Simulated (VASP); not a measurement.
# Li16HF15 (P1) in VASP: relaxation of volume and atoms at fixed shape with PBEsol

Aim: the relaxation of volume and atoms at fixed shape of Li16HF15 with PBEsol.

Everything below comes from runs of VASP 6.6.1. Logs are shortened: lines on timing, memory, paths and dates and some standing lists are left out, and cuts for length are marked.

### Step 1. The cell of the first run

The typed cell holds 64 atoms: a = 8.012 Å, b = 8.012 Å, c = 8.012 Å, α = 90.00°, β = 90.00°, γ = 90.00°.

### Step 2. Relaxation of volume and atoms at fixed shape, PBEsol

INCAR reads:

```
PREC = Accurate ; ENCUT = 600
EDIFF = 1E-7 ; ISMEAR = -1
SIGMA = 0.05 ; LREAL = Auto
LASPH = T ; NELM = 100
ALGO = Normal ; ISIF = 8
LWAVE = F ; LCHARG = F
GGA = PS ; IBRION = 2
NSW = 100 ; EDIFFG = -0.03
ISYM = 0
```

KPOINTS reads:

```
Automatic mesh
0
Gamma
  1 1 1
  0.25 0.25 0.25
```

POSCAR reads:

```
Li16HF15
1.0
    8.0118700000      0.0000000000      0.0000000000
    0.0000000000      8.0118700000      0.0000000000
    0.0000000000      0.0000000000      8.0118700000
F H Li
30 2 32
Direct
    0.2478110000      0.9995300000      0.0052560000
    0.2475300000      0.0018300000      0.5012300000
    0.2488850000      0.5008010000      0.9954540000
    0.2479750000      0.5014540000      0.5008080000
    0.7536220000      0.9983050000      0.9997410000
    0.7483840000      0.0023860000      0.5011200000
    0.7502330000      0.4966900000      0.0017070000
    0.7491410000      0.4990420000      0.5035470000
    0.0019550000      0.2509620000      0.0022150000
    0.0016180000      0.2492420000      0.4982500000
    0.0017470000      0.7510820000      0.9960410000
    0.9988580000      0.7466890000      0.4995730000
    0.4962970000      0.2469740000      0.5003760000
    0.4998970000      0.7546290000      0.0009780000
    0.5020430000      0.7456950000      0.4983840000
    0.0047910000      0.9975920000      0.2539690000
    0.9987720000      0.9990010000      0.7509090000
    0.9998880000      0.5012520000      0.2481900000
    0.9994060000      0.5045180000      0.7490100000
    0.4922220000      0.0019070000      0.2500440000
    0.5019240000      0.9992690000      0.7466010000
    0.5002890000      0.5025110000      0.2490330000
    0.5013150000      0.5028450000      0.7486850000
    0.2483710000      0.2468320000      0.2486010000
    0.2477660000      0.2532370000      0.7520200000
    0.2490170000      0.7516720000      0.2520530000
    0.2533830000      0.7472520000      0.7480590000
    0.7479920000      0.2479960000      0.7512860000
    0.7493510000      0.7544790000      0.2451600000
    0.7519230000      0.7461120000      0.7509570000
    0.5002840000      0.2482120000      0.9944470000
    0.7498300000      0.2512430000      0.2488760000
    0.0021660000      0.0014510000      0.9996710000
    0.0042940000      0.9982150000      0.4985680000
    0.9957330000      0.5045790000      0.9998180000
    0.9975040000      0.4992920000      0.5031240000
    0.4994940000      0.0010750000      0.0002250000
    0.4996990000      0.0034220000      0.4969080000
    0.5040510000      0.5046000000      0.9989770000
    0.4957740000      0.4994900000      0.4970980000
    0.2537690000      0.2507600000      0.9986770000
    0.2514820000      0.2507620000      0.4998800000
    0.2543330000      0.7553300000      0.9997140000
    0.2475300000      0.7517640000      0.4982320000
    0.7507270000      0.2461800000      0.0014620000
    0.7495750000      0.2525890000      0.4989620000
    0.7480400000      0.7482900000      0.0008920000
    0.7538650000      0.7501130000      0.5049720000
    0.2483840000      0.9980240000      0.2488030000
    0.2489670000      0.0013730000      0.7523550000
    0.2481210000      0.4995670000      0.2506250000
    0.2459530000      0.4955560000      0.7523500000
    0.7536110000      0.9996720000      0.2509910000
    0.7562020000      0.0027430000      0.7519180000
    0.7495170000      0.4984520000      0.2546000000
    0.7539850000      0.5015180000      0.7487950000
    0.9995330000      0.2551860000      0.2483480000
    0.9978030000      0.2528110000      0.7490790000
    0.9977550000      0.7540520000      0.2556000000
    0.0039640000      0.7469670000      0.7488550000
    0.5037880000      0.2512500000      0.2486870000
    0.4984280000      0.2521920000      0.7483540000
    0.5014510000      0.7500390000      0.2491410000
    0.4992650000      0.7477520000      0.7511840000
```

Potentials or basis: VASP PAW PBE potentials, release 64 (F, H, Li_sv).

Started as:

```
$ cat potpaw_PBE.64/F/POTCAR potpaw_PBE.64/H/POTCAR potpaw_PBE.64/Li_sv/POTCAR > POTCAR
$ mpirun -np 1 vasp_std > vasp.out
```

OUTCAR:

```text
PREC = Accurate
   ENCUT = 600
   EDIFF = 1E-7
   ISMEAR = -1
   LREAL = Auto
   LASPH = T
   NELM = 100
   ISIF = 8
   GGA = PS
   IBRION = 2
   NSW = 100
   EDIFFG = -0.03
   ISYM = 0

 ion  position               nearest neighbor table
   1  0.248  1.000  0.005-  49 1.95  43 1.96  33 1.97  41 2.01  37 2.02  50 2.03
   2  0.248  0.002  0.501-  34 1.95  42 1.99  44 2.00  50 2.01  38 2.02  49 2.02
   3  0.249  0.501  0.995-  52 1.95  41 2.00  35 2.03  43 2.04  51 2.04  39 2.04
   4  0.248  0.501  0.501-  40 1.99  51 2.00  44 2.01  36 2.01  42 2.01  52 2.02
   5  0.754  0.998  1.000-  54 1.99  45 1.99  33 1.99  47 2.00  53 2.01  37 2.04
   6  0.748  0.002  0.501-  38 1.99  53 2.00  46 2.00  54 2.01  48 2.02  34 2.05
[... 22 lines left out ...]
  29  0.749  0.754  0.245-  47 1.96  53 1.97  63 1.99  59 1.99  55 2.05  48 2.08
  30  0.752  0.746  0.751-  56 1.96  48 1.97  47 2.00  60 2.02  64 2.02  54 2.06
  31  0.500  0.248  0.994-
  32  0.750  0.251  0.249-
  33  0.002  0.001  1.000-   1 1.97   5 1.99  17 1.99   9 2.00  11 2.01  16 2.04
  34  0.004  0.998  0.499-   2 1.95  16 1.96  10 2.01  12 2.02  17 2.02   6 2.05
  35  0.996  0.505  1.000-   7 1.97  11 1.98  18 1.99  19 2.01   3 2.03   9 2.03
  36  0.998  0.499  0.503-  19 1.97  12 1.98   8 1.99  10 2.00   4 2.01  18 2.04
  37  0.499  0.001  0.000-  14 1.97  20 2.00   1 2.02  21 2.03   5 2.04
  38  0.500  0.003  0.497-  13 1.95  20 1.98   6 1.99  21 2.00   2 2.02  15 2.06
  39  0.504  0.505  0.999-   7 1.97  14 2.00  22 2.00  23 2.01   3 2.04
  40  0.496  0.499  0.497-  15 1.97   4 1.99  22 1.99  23 2.02  13 2.02   8 2.03
  41  0.254  0.251  0.999-  25 1.98  24 2.00   3 2.00   1 2.01   9 2.02
  42  0.251  0.251  0.500-  13 1.96   2 1.99  10 2.00   4 2.01  24 2.01  25 2.02
  43  0.254  0.755  1.000-   1 1.96  14 1.97  27 2.02  26 2.02  11 2.02   3 2.04
  44  0.248  0.752  0.498-  26 1.97  12 1.99  27 2.00   2 2.00   4 2.01  15 2.04
  45  0.751  0.246  0.001-   5 1.99  28 2.00   7 2.01   9 2.01
  46  0.750  0.253  0.499-   8 1.97   6 2.00  10 2.02  28 2.02  13 2.03
  47  0.748  0.748  0.001-  29 1.96  14 1.99  30 2.00   5 2.00   7 2.02  11 2.03
  48  0.754  0.750  0.505-  12 1.96  30 1.97   8 2.01  15 2.02   6 2.02  29 2.08
  49  0.248  0.998  0.249-   1 1.95  16 1.95  20 1.95  26 1.97  24 1.99   2 2.02
  50  0.249  0.001  0.752-  17 2.00   2 2.01  25 2.02   1 2.03  21 2.03  27 2.04
  51  0.248  0.500  0.251-  18 1.99   4 2.00  26 2.02  22 2.02  24 2.02   3 2.04
  52  0.246  0.496  0.752-  25 1.94   3 1.95  19 1.98   4 2.02  27 2.02  23 2.05
  53  0.754  1.000  0.251-  29 1.97   6 2.00  16 2.01   5 2.01  20 2.09
  54  0.756  0.003  0.752-  17 1.94  28 1.97   5 1.99   6 2.01  21 2.04  30 2.06
  55  0.750  0.498  0.255-   8 1.99  22 2.00  18 2.01   7 2.03  29 2.05
  56  0.754  0.502  0.749-  30 1.96   8 1.97  19 1.97  23 2.02   7 2.03  28 2.03
  57  1.000  0.255  0.248-  18 1.97   9 1.97  24 1.99  10 2.00  16 2.06
  58  0.998  0.253  0.749-  28 2.00  25 2.00  10 2.01  19 2.02   9 2.03  17 2.03
  59  0.998  0.754  0.256-  16 1.95  12 1.96  29 1.99  26 2.01  18 2.03  11 2.08
  60  0.004  0.747  0.749-  19 1.94  11 1.98  12 2.00  27 2.00  30 2.02  17 2.02
  61  0.504  0.251  0.249-  20 2.00  22 2.01  13 2.02  24 2.05
  62  0.498  0.252  0.748-  13 1.99  28 2.00  23 2.01  25 2.01  21 2.03
  63  0.501  0.750  0.249-  22 1.98  29 1.99  14 1.99  15 2.00  20 2.02  26 2.02
  64  0.499  0.748  0.751-  23 1.96  27 1.97  14 2.00  21 2.02  30 2.02  15 2.03

IMPORTANT INFORMATION: All symmetrisations will be switched off!
NOSYMM: (Re-)initialisation of all symmetry stuff for point group C_1.

----------------------------------------------------------------------------------------

                                     Primitive cell
[... 221 lines left out ...]
   AEXX    =    0.0000 exact exchange contribution
   IVDW    =     0    specifies the selected vdW correction
   LEPSILON=     F    determine dielectric tensor
   LRPA    =     F    only Hartree local field effects (RPA)
 conjugate gradient relaxation of ions
 non-spin polarized calculation
  energy-cutoff  :      600.00
  volume of cell :      514.28
 maximum number of plane-waves:     17172
   NGX = 33   NGY = 33   NGZ = 33

--------------------------------------- Ionic step        1  -------------------------------------------

 number of electron     308.0000037 magnetization

 Free energy of the ion-electron system (eV)
  ---------------------------------------------------
  ext. energy  EPLUGINS =         0.00000000
  ---------------------------------------------------
  free energy    TOTEN  =      -307.49554333 eV

  energy without entropy =     -307.49554333  energy(sigma->0) =     -307.49554333

------------------------ aborting loop because EDIFF is reached ----------------------------------------

  FORCE on cell =-STRESS in cart. coord.  units (eV):
  Direction    XX          YY          ZZ          XY          YZ          ZX
  --------------------------------------------------------------------------------------
  -------------------------------------------------------------------------------------
  Total       -0.8471168     -0.7757444     -0.9137715     -0.0455921      0.0154259     -0.0106045
  in kB       -2.6390778     -2.4167268     -2.8467316     -0.1420362      0.0480572     -0.0330370
  external PRESSURE =      -2.6341787 kB  Pullay stress =       0.0000000 kB
[... 477 lines left out ...]
--------------------------------------- Ionic step        6  -------------------------------------------

 number of electron     308.0000513 magnetization

 Free energy of the ion-electron system (eV)
  ---------------------------------------------------
  ext. energy  EPLUGINS =         0.00000000
  ---------------------------------------------------
  free energy    TOTEN  =      -307.69858354 eV

  energy without entropy =     -307.69858354  energy(sigma->0) =     -307.69858354

 E-fermi :   2.5239     XC(G=0): -10.2048

 val. band max:        1.3135930132   @ k =  -0.2500   0.2500   0.2500
 cond. band min:       8.3104006785   @ k =  -0.2500  -0.2500   0.2500
 fundamental gap:      6.9968076653
 Fermi energy:         2.5239442057

 k-point     1 :       0.2500    0.2500    0.2500
  band No.  band energies     occupation
      1     -41.2890      2.00000
      2     -41.2697      2.00000
      3     -41.2691      2.00000
      4     -41.2613      2.00000
      5     -41.2531      2.00000
      6     -41.2518      2.00000
[... 665 lines left out ...]
    165      10.2094      0.00000
    166      10.2483      0.00000
 [bands above 166 left out]

------------------------ aborting loop because EDIFF is reached ----------------------------------------

  FORCE on cell =-STRESS in cart. coord.  units (eV):
  Direction    XX          YY          ZZ          XY          YZ          ZX
  --------------------------------------------------------------------------------------
  -------------------------------------------------------------------------------------
  Total        0.0195156      0.0419580      0.0255665     -0.0075430     -0.0029477     -0.0497791
  in kB        0.0611068      0.1313779      0.0800530     -0.0236184     -0.0092297     -0.1558671
  external PRESSURE =       0.0908459 kB  Pullay stress =       0.0000000 kB
[... 79 lines left out ...]
  FREE ENERGIE OF THE ION-ELECTRON SYSTEM (eV)
  ---------------------------------------------------
  free  energy   TOTEN  =      -307.6985835423 eV

  energy  without entropy=     -307.6985835423  energy(sigma->0) =     -307.69858354

 reached required accuracy - stopping structural energy minimisation
```

Wall time 1.8 h (1 thread of Intel Xeon 8259CL, shared host); peak memory 0.81 GiB.

What came out:

```yaml
Free_energy: -307.6986 eV
Relaxed_volume: 8.00 Å³/atom
Relaxed_cell: a = 7.998 Å, b = 7.998 Å, c = 7.998 Å, α = 90.00°, β = 90.00°, γ = 90.00°
Space_group_after_relaxing_to_0.1_Å: Cmmm (No. 65)
Energy_gained_by_relaxing: 3.2 meV/atom
Ionic_steps: 6
Pressure_after_relaxing: 0.0 GPa
Largest_force_after_relaxing: 0.029 eV/Å
Band_gap_on_the_k_mesh: 7.00 eV
```

Forces on the atoms (eV/Å):
```
F    0.007 -0.002  0.008
F   -0.013  0.020  0.004
F   -0.003 -0.021 -0.012
F    0.005  0.010 -0.002
F   -0.008 -0.002 -0.001
F   -0.001  0.010 -0.010
F   -0.002 -0.015  0.002
F    0.009  0.008  0.008
F   -0.002  0.001 -0.004
F   -0.001 -0.003  0.005
F   -0.012  0.004 -0.003
F    0.005 -0.006 -0.018
F    0.013 -0.016 -0.001
F   -0.003  0.000  0.010
F   -0.002 -0.016  0.005
F   -0.014 -0.009  0.004
F    0.000  0.006  0.007
F    0.004 -0.015  0.005
F    0.001  0.015 -0.017
F    0.006 -0.003 -0.009
F   -0.009  0.011  0.007
F    0.012  0.011  0.010
F    0.008  0.001  0.004
F    0.008 -0.015  0.007
F    0.005  0.000  0.003
F    0.005  0.002 -0.005
F   -0.004  0.009  0.013
F   -0.010  0.007  0.006
F   -0.003  0.008 -0.010
F    0.004 -0.011 -0.013
H    0.004  0.018  0.023
H    0.000  0.013 -0.005
Li  -0.004  0.001  0.000
Li   0.002 -0.012 -0.015
Li   0.009 -0.013 -0.011
Li  -0.001  0.007  0.007
Li  -0.005 -0.006  0.011
Li   0.001  0.000 -0.006
Li  -0.010 -0.009  0.000
Li   0.018  0.001  0.009
Li  -0.003 -0.013 -0.001
Li   0.011  0.006 -0.001
Li  -0.004  0.005 -0.004
Li  -0.002  0.012 -0.002
Li  -0.006  0.007 -0.006
Li   0.003  0.009 -0.001
Li  -0.007 -0.003 -0.003
Li   0.001 -0.003 -0.021
Li   0.010 -0.001 -0.006
Li   0.001 -0.011 -0.006
Li   0.009 -0.006  0.017
Li   0.009  0.007 -0.006
Li  -0.011  0.003 -0.009
Li  -0.007  0.003  0.002
Li   0.004 -0.005 -0.015
Li   0.003  0.014 -0.002
Li  -0.005 -0.018  0.009
Li   0.005  0.003 -0.005
Li   0.012  0.013  0.001
Li  -0.025 -0.004  0.003
Li  -0.005 -0.006  0.016
Li  -0.002  0.001  0.009
Li  -0.010  0.001 -0.001
Li  -0.001 -0.004  0.018
```

The path:
| step | energy change (eV) | largest force (eV/Å) | pressure (GPa) | volume (Å³) |
| --- | --- | --- | --- | --- |
| 1 | 0.0000 | 0.3701 | -0.26 | 514.28 |
| 2 | -0.1019 | 0.2367 | -0.18 | 513.30 |
| 3 | -0.1669 | 0.1575 | 0.02 | 511.65 |
| 4 | -0.1870 | 0.0938 | 0.02 | 511.55 |
| 5 | -0.1999 | 0.0565 | 0.05 | 511.37 |
| 6 | -0.2030 | 0.0293 | 0.01 | 511.69 |

Caveat: the cutoff is under 1.25 times the usual one of these potentials, so pressure, stress and relaxed cells hold a basis-set (Pulay) error; the PAW data sets were made with another functional, which shifts forces and pressure a little; a shifted mesh leaves out Γ, where band edges can lie.
